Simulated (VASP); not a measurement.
Here is a VASP 6.6.1 calculation.

The input INCAR:

```
ALGO     = Normal         # electronic algorithm
EDIFF    = 1E-6           # SCF threshold, eV
ENCUT    = 600            # plane-wave cutoff, eV
GGA      = PE             # functional
GGA_COMPAT= False        
ISIF     = 2              # what is computed and relaxed
ISMEAR   = 0              # smearing method
LASPH    = True           # aspherical terms in the spheres
LCHARG   = False          # write CHGCAR
LREAL    = Auto         
LWAVE    = False          # write WAVECAR
NBANDS   = 86             # bands
NELM     = 120            # most SCF steps
PREC     = Accurate       # precision mode
SIGMA    = 0.01           # smearing width, eV
```

Contents of KPOINTS:

```
k-points
0
Gamma
  2 2 2
```

Contents of POSCAR:

```
SiC
1.0
    3.0941201773     -5.3591733635      0.0000000000
   -6.1882403647      0.0000000058      0.0000000000
    0.0000000000      0.0000000000    -10.1293391983
Si C
16 16
Direct
    0.3333333333      0.1666666667      0.0621558118
    0.8333333333      0.1666666667      0.0621558118
    0.3333333333      0.6666666667      0.0621558118
    0.8333333333      0.6666666667      0.0621558118
    0.1666666667      0.3333333333      0.5621558118
    0.6666666667      0.3333333333      0.5621558118
    0.1666666667      0.8333333333      0.5621558118
    0.6666666667      0.8333333333      0.5621558118
    0.5000000000      0.5000000000      0.3121004437
    1.0000000000      0.5000000000      0.3121004437
    0.5000000000      1.0000000000      0.3121004437
    1.0000000000      1.0000000000      0.3121004437
    0.0000000000      0.0000000000      0.8121004437
    0.5000000000      0.0000000000      0.8121004437
    0.0000000000      0.5000000000      0.8121004437
    0.5000000000      0.5000000000      0.8121004437
    0.3333333333      0.1666666667      0.2501925539
    0.8333333333      0.1666666667      0.2501925539
    0.3333333333      0.6666666667      0.2501925539
    0.8333333333      0.6666666667      0.2501925539
    0.1666666667      0.3333333333      0.7501925539
    0.6666666667      0.3333333333      0.7501925539
    0.1666666667      0.8333333333      0.7501925539
    0.6666666667      0.8333333333      0.7501925539
    0.0000000000      0.0000000000      0.4995521906
    0.5000000000      0.0000000000      0.4995521906
    0.0000000000      0.5000000000      0.4995521906
    0.5000000000      0.5000000000      0.4995521906
    0.5000000000      0.5000000000      0.9995521906
    1.0000000000      0.5000000000      0.9995521906
    0.5000000000      1.0000000000      0.9995521906
    1.0000000000      1.0000000000      0.9995521906
```

Potentials or basis: VASP PAW PBE potentials, release 64 (Si, C).

Run with:

```console
$ cat potpaw_PBE.64/Si/POTCAR potpaw_PBE.64/C/POTCAR > POTCAR
$ mpirun -np 1 vasp_std > vasp.out
```

Problem. Predict the largest force.

Solution. 0.041 eV/Å.

Problem. Predict the pressure.

Solution. 0.0 GPa.

Forces in eV/Å, atoms in the order of the input:
```
Si   0.000  0.000  0.039
Si   0.000  0.000  0.039
Si   0.000  0.000  0.039
Si   0.000  0.000  0.039
Si   0.000  0.000  0.039
Si   0.000  0.000  0.039
Si   0.000  0.000  0.039
Si   0.000  0.000  0.039
Si   0.000  0.000  0.032
Si   0.000  0.000  0.032
Si   0.000  0.000  0.032
Si   0.000  0.000  0.032
Si   0.000  0.000  0.032
Si   0.000  0.000  0.032
Si   0.000  0.000  0.032
Si   0.000  0.000  0.032
C    0.000  0.000 -0.041
C    0.000  0.000 -0.041
C    0.000  0.000 -0.041
C    0.000  0.000 -0.041
C    0.000  0.000 -0.041
C    0.000  0.000 -0.041
C    0.000  0.000 -0.041
C    0.000  0.000 -0.041
C    0.000  0.000 -0.030
C    0.000  0.000 -0.030
C    0.000  0.000 -0.030
C    0.000  0.000 -0.030
C    0.000  0.000 -0.030
C    0.000  0.000 -0.030
C    0.000  0.000 -0.030
C    0.000  0.000 -0.030
```

Caveat: the k points lie up to 0.59 Å⁻¹ apart.

The PBE single point behind this (32 atoms in its input) took 6 min of wall time on one MPI rank of Intel Xeon 8481C. The host was shared, so the time is rough.
